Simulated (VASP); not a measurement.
# Tm3F (Amm2) in VASP: relaxation of cell and atoms with PBE

Aim: the relaxation of cell and atoms of Tm3F with PBE.

Everything below comes from runs of VASP 6.6.1. Logs are shortened: lines on timing, memory, paths and dates and some standing lists are left out, and cuts for length are marked.

### Step 1. The cell of the first run

Symmetry: Amm2, No. 38, orthorhombic system. Conventional cell: a = 3.395 Å, b = 10.102 Å, c = 5.790 Å, α = 90.00°, β = 90.00°, γ = 90.00°. Tm (site symmetry mm2) has 2 F at 2.43 Å within 3.2 Å. Within 3.0 Å of Tm (site symmetry m) lie 1 F at 2.23 Å. Within 3.0 Å of F (site symmetry mm2) lie 4 Tm at 2.23 to 2.43 Å.

### Step 2. Relaxation of cell and atoms, PBE

Input file INCAR:

```
PREC     = Accurate       # precision mode
ENCUT    = 600            # plane-wave cutoff, eV
EDIFF    = 1E-7           # SCF threshold, eV
ISMEAR   = 0              # smearing method
SIGMA    = 0.1            # smearing width, eV
LREAL    = False          # projectors in reciprocal space
LASPH    = True           # aspherical terms in the spheres
NELM     = 200            # most SCF steps
ALGO     = Normal         # electronic algorithm
ISIF     = 3              # what is computed and relaxed
LWAVE    = False          # write WAVECAR
LCHARG   = False          # write CHGCAR
GGA      = PE             # functional
IBRION   = 2              # ionic algorithm
NSW      = 100            # ionic steps
EDIFFG   = -0.01          # ionic threshold
GGA_COMPAT= False        
NELMIN   = 4            
LMAXMIX  = 6              # l up to which the mixer works
```

Input file KPOINTS:

```
regular mesh
0
Gamma
  14 10 10
```

Input file POSCAR:

```
Tm3F
1.0
    3.3954595044      0.0000000000      0.0000000000
    0.0000000000      5.0511457982      2.8952108104
    0.0000000000     -5.0511457982      2.8952108104
Tm F
3 1
Direct
    0.5000000000      0.3505741300      0.3505741300
    0.0000000000      0.9649451775      0.6315123358
    0.0000000000      0.6315123358      0.9649451775
    0.0000000000      0.0514623660      0.0514623660
```

Potentials or basis: VASP PAW PBE potentials, release 64 (Tm_3, F), 4f in core.

The run is started by

```console
> cat potpaw_PBE.64/Tm_3/POTCAR potpaw_PBE.64/F/POTCAR > POTCAR
> mpirun -np 1 vasp_std > vasp.out
```

OUTCAR:

```text
PREC = Accurate
   ENCUT = 600
   EDIFF = 1E-7
   ISMEAR = 0
   LREAL = False
   LASPH = True
   NELM = 200
   ISIF = 3
   GGA = PE
   IBRION = 2
   NSW = 100
   EDIFFG = -0.01
   NELMIN = 4

 ion  position               nearest neighbor table
   1  0.500  0.351  0.351-   4 2.43   4 2.43   2 3.53   2 3.53   3 3.53   3 3.53   2 3.78   2 3.78
                             3 3.78   3 3.78
   2  0.000  0.965  0.632-   4 2.23   3 3.35   3 3.35   3 3.37   1 3.53   1 3.53   1 3.78   1 3.78

   3  0.000  0.632  0.965-   4 2.23   2 3.35   2 3.35   2 3.37   1 3.53   1 3.53   1 3.78   1 3.78

   4  0.000  0.051  0.051-   2 2.23   3 2.23   1 2.43   1 2.43

  LATTYP: Found a base centered orthorhombic cell.
 ALAT       =     5.7904216208
 B/A-ratio  =     1.7446556154
 C/A-ratio  =     0.5863924472

  Lattice vectors:

 A1 = (   0.0000000000,   5.0511457982,   2.8952108104)
 A2 = (   0.0000000000,  -5.0511457982,   2.8952108104)
 A3 = (   3.3954595044,   0.0000000000,   0.0000000000)

Analysis of symmetry for initial positions (statically):
=====================================================================
 Subroutine PRICEL returns:
 Original cell was already a primitive cell.

 Routine SETGRP: Setting up the symmetry group for a
 base centered orthorhombic supercell.

 Subroutine GETGRP returns: Found  4 space group operations
 (whereof  4 operations were pure point group operations)
 out of a pool of  8 trial point group operations.

The static configuration has the point symmetry C_2v.

Analysis of symmetry for dynamics (positions and initial velocities):
=====================================================================
 Subroutine PRICEL returns:
 Original cell was already a primitive cell.

 Routine SETGRP: Setting up the symmetry group for a
 base centered orthorhombic supercell.

 Subroutine GETGRP returns: Found  4 space group operations
 (whereof  4 operations were pure point group operations)
 out of a pool of  8 trial point group operations.

The dynamic configuration has the point symmetry C_2v.

 Subroutine INISYM returns: Found  4 space group operations
 (whereof  4 operations are pure point group operations),
 and found     1 'primitive' translations

----------------------------------------------------------------------------------------

                                     Primitive cell

  volume of cell :      99.3113
[... 95 lines left out ...]
   EDIFFG = -.1E-01   stopping-criterion for IOM
   NSW    =    100    number of steps for IOM
   IBRION =      2    ionic relax: 0-MD 1-quasi-New 2-CG
   NFREE  =      1    steps in history (QN), initial steepest desc. (CG)
   ISIF   =      3    stress and relaxation
   ISYM   =      2    0-nonsym 1-usesym 2-fastsym
   POTIM  = 0.5000    time-step for ionic-motion
   TEBEG  =    0.0;   TEEND  =   0.0 temperature during run
   PSTRESS=    0.0 pullay stress
   NELECT =      34.0000    total number of electrons
   NUPDOWN=      -1.0000    fix difference up-down
   EMIN   =  10.00;   EMAX   =-10.00  energy-range for DOS
   EFERMI =   0.00;   METHOD = LEGACY
   ISMEAR =     0;   SIGMA  =   0.10  broadening in eV -4-tet -1-fermi 0-gaus
   EFERMI_NEDOS =   21; number of points for ismear=-14 and -15
   IALGO  =     38    algorithm
   IMIX   =      4    mixing-type and parameters
     AMIX     =   0.40;   BMIX     =  1.00
     AMIX_MAG =   1.60;   BMIX_MAG =  1.00
  volume/ion in A,a.u.               =      24.83       167.55
  Fermi-wavevector in a.u.,A,eV,Ry     =   1.145253  2.164215 17.845474  1.311605
  Thomas-Fermi vector in A             =   2.281942
   LORBIT       =      0    0 simple, 1 ext, 2 COOP (PROOUT), +10 PAW based schemes
   GGA     = PE    functional components
   LHFCALC =     F    Hartree Fock is set to
   AEXX    =    0.0000 exact exchange contribution
   IVDW    =     0    specifies the selected vdW correction
   LEPSILON=     F    determine dielectric tensor
   LRPA    =     F    only Hartree local field effects (RPA)
 conjugate gradient relaxation of ions
 non-spin polarized calculation
 Gauss-broadening in eV      SIGMA  =   0.10
  energy-cutoff  :      600.00
  volume of cell :       99.31
 maximum number of plane-waves:      3338
 NGX is ok and might be reduce to    28

--------------------------------------- Ionic step        1  -------------------------------------------

 number of electron      33.9999991 magnetization

 Free energy of the ion-electron system (eV)
  ---------------------------------------------------
  ext. energy  EPLUGINS =         0.00000000
  ---------------------------------------------------
  free energy    TOTEN  =       -19.71672101 eV

  energy without entropy =      -19.68012678  energy(sigma->0) =      -19.69842390

------------------------ aborting loop because EDIFF is reached ----------------------------------------

  FORCE on cell =-STRESS in cart. coord.  units (eV):
  Direction    XX          YY          ZZ          XY          YZ          ZX
  --------------------------------------------------------------------------------------
  -------------------------------------------------------------------------------------
  Total        0.4026403      0.4359407      0.1540997      0.0000000      0.0000000      0.0000000
  in kB        6.4957485      7.0329801      2.4860718      0.0000000      0.0000000      0.0000000
  external PRESSURE =       5.3382668 kB  Pullay stress =       0.0000000 kB
[... 291 lines left out ...]
--------------------------------------- Ionic step        9  -------------------------------------------

 number of electron      33.9999994 magnetization

 Free energy of the ion-electron system (eV)
  ---------------------------------------------------
  ext. energy  EPLUGINS =         0.00000000
  ---------------------------------------------------
  free energy    TOTEN  =       -19.72192698 eV

  energy without entropy =      -19.68621400  energy(sigma->0) =      -19.70407049

 E-fermi :   3.1568     XC(G=0):  -9.8385

 val. band max:        3.1561000359   @ k =   0.0000  -0.2000   0.1000
 cond. band min:       3.1573819760   @ k =   0.0714  -0.4000   0.4000
 fundamental gap:      0.0012819401
 Fermi energy:         3.1567536089

 k-point     1 :       0.0000    0.0000    0.0000
  band No.  band energies     occupation
      1     -24.3942      2.00000
      2     -22.8038      2.00000
      3     -22.7746      2.00000
      4     -22.6149      2.00000
      5     -22.5024      2.00000
      6     -22.3783      2.00000
[... 565 lines left out ...]
     20       4.5096      0.00000
     21       4.9434      0.00000

 [... further k-points ...]
[... 5 lines left out ...]
  --------------------------------------------------------------------------------------
  -------------------------------------------------------------------------------------
  Total        0.0022077      0.0201899     -0.0098646      0.0000000      0.0000000      0.0000000
  in kB        0.0352834      0.3226740     -0.1576546      0.0000000      0.0000000      0.0000000
  external PRESSURE =       0.0667676 kB  Pullay stress =       0.0000000 kB
[... 19 lines left out ...]
  FREE ENERGIE OF THE ION-ELECTRON SYSTEM (eV)
  ---------------------------------------------------
  free  energy   TOTEN  =       -19.7219269833 eV

  energy  without entropy=      -19.6862140036  energy(sigma->0) =      -19.70407049

 reached required accuracy - stopping structural energy minimisation
```

It took 73 min on 1 thread of AMD EPYC 7R43 (Zen 3), shared host; peak memory 0.63 GiB.

What came out:

- Free energy: -19.7219 eV
- Relaxed volume: 25.06 Å³/atom
- Relaxed cell: a = 3.422 Å, b = 5.846 Å, c = 5.846 Å, α = 121.00°, β = 90.00°, γ = 90.00°
- Space group after relaxing (to 0.1 Å): Amm2 (No. 38)
- Energy gained by relaxing: 1.3 meV/atom
- Ionic steps: 9
- Pressure after relaxing: 0.0 GPa
- Largest force after relaxing: 0.009 eV/Å
- Band gap on the k mesh: zero (bands 17 and 18 overlap by 0.62 eV)

Forces on the atoms (eV/Å):
```
Tm   0.000  0.000  0.005
Tm   0.000 -0.002  0.002
Tm   0.000  0.002  0.002
F    0.000  0.000 -0.009
```

The path:
```csv
step,energy change (eV),largest force (eV/Å),pressure (GPa),volume (Å³)
1,0.0000,0.1221,0.53,99.31
2,-0.0030,0.0846,-0.19,100.50
3,-0.0030,0.0837,-0.14,100.41
4,-0.0040,0.0710,-0.09,100.31
5,-0.0048,0.0451,0.03,100.11
6,-0.0051,0.0179,0.03,100.18
7,-0.0052,0.0144,0.01,100.23
8,-0.0052,0.0138,0.01,100.22
9,-0.0052,0.0087,0.01,100.25
```

Final structure:
```
Tm F
1.0
     3.42240    0.00000    0.00000
     0.00000    5.08811    2.87849
     0.00000   -5.08811    2.87849
Tm F
3 1
Direct
  0.50000 0.34620 0.34620
  0.00000 0.96726 0.63186
  0.00000 0.63186 0.96726
  0.00000 0.05318 0.05318
```

Caveat: spin-orbit coupling is left out, which moves the levels of the heavy elements; the 4f electrons are frozen in the core, so they carry no moment and show no levels; the run has no spin polarisation. With open d or f shells a metallic result of PBE can be an artefact of self-interaction; +U or a hybrid may open a gap.
